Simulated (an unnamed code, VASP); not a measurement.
**BeZn3Se4 in VASP and in the unnamed code**

```xyz
8
Lattice="3.9487 0.0000 0.0000 -1.9744 3.4197 0.0000 0.0000 0.0000 13.0380" Properties=species:S:1:pos:R:3 pbc="T T T"
Be    0.0000    2.2798    0.0158
Zn    0.0000    2.2798    6.5301
Zn    1.9744    1.1399    3.1624
Zn    1.9744    1.1399    9.9052
Se    0.0000    2.2798    2.2606
Se    0.0000    2.2798    9.0014
Se    1.9744    1.1399    5.6317
Se    1.9744    1.1399   12.3852
```

Alike in both runs: functional PBE; k mesh 12 × 12 × 2; occupations gaussian, width 0.02 eV; no spin polarisation.

The unnamed code relaxed the structure, and its values are those at the end. VASP's run is a single point on that final structure, the one shown.

```csv
,VASP,unnamed code
version,VASP 6.6.1,unnamed code
potentials or method,"VASP PAW PBE potentials, release 64 (Be, Zn, Se)","scalar-relativistic, plane waves, PAW"
plane-wave cutoff (eV),520,420
valence electrons in the cell,62,102
```

The unnamed code gave:

* gap on the k mesh at the Fermi level (eV): 1.59
* least direct gap on the mesh (eV): 1.59
* pressure (GPa): 0.0
* rms of the force components (eV/Å): 0.002

Which values does VASP return?

gap on the k mesh at the Fermi level (eV): 1.59; least direct gap on the mesh (eV): 1.59; pressure (GPa): 0.2; rms of the force components (eV/Å): 0.005.

VASP's potentials hold 62 valence electrons a cell and the unnamed code's 102, so a difference there can come from the potentials and not from the codes.

Run times:

- unnamed code: 12 s of wall time on 4 threads of an Intel Xeon 6975P-C (Granite Rapids), started by `dft run input.yaml --threads 4 --pin off --max-ram 8192MiB --backend cpu --events-out ev --progress --plain --runs-dir out`.

Each run was timed once on a shared host, so it is rough. The unnamed code's time covers its whole relaxation, of 2 steps. The unnamed code was a development build. These times show the scale of the cost.
